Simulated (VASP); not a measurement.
Here is a VASP 6.6.1 calculation.

The input INCAR:

```
  PREC = Accurate
  ENCUT = 600
  EDIFF = 1E-6
  ISMEAR = 0
  SIGMA = 0.1
  LREAL = False
  LASPH = True
  NELM = 200
  ALGO = Normal
  ISIF = 2
  LWAVE = False
  LCHARG = False
  ISPIN = 2
  MAGMOM = 1 0
  LORBIT = 11
  LMAXMIX = 4
  GGA = PS
  NBANDS = 20
  GGA_COMPAT = False
```

The input KPOINTS:

```
regular mesh
0
Gamma
  8 8 8
```

The input POSCAR:

```
TiN
1.0
    0.0000000000      2.1190000000      2.1190000000
    2.1190000000      0.0000000000      2.1190000000
    2.1190000000      2.1190000000      0.0000000000
Ti N
1 1
Direct
    0.0000000000      0.0000000000      0.0000000000
    0.5000000000      0.5000000000      0.5000000000
```

Potentials or basis: VASP PAW PBE potentials, release 64 (Ti_sv, N).

Launch:

```sh
$ cat potpaw_PBE.64/Ti_sv/POTCAR potpaw_PBE.64/N/POTCAR > POTCAR
$ mpirun -np 1 vasp_std > vasp.out
```

(1) What does it give for the net moment?

(2) What does it give for the pressure?

## Answers

(1) 0.00 μB per cell.

(2) -6.4 GPa.

Caveat: the cell stands under tension; the PAW data sets were made with another functional, which shifts forces and pressure a little.

Timing: the PBEsol single point behind this (2 atoms in its input) took 16 s of wall time on one MPI rank of Intel Xeon 8481C. The host was shared with other jobs.
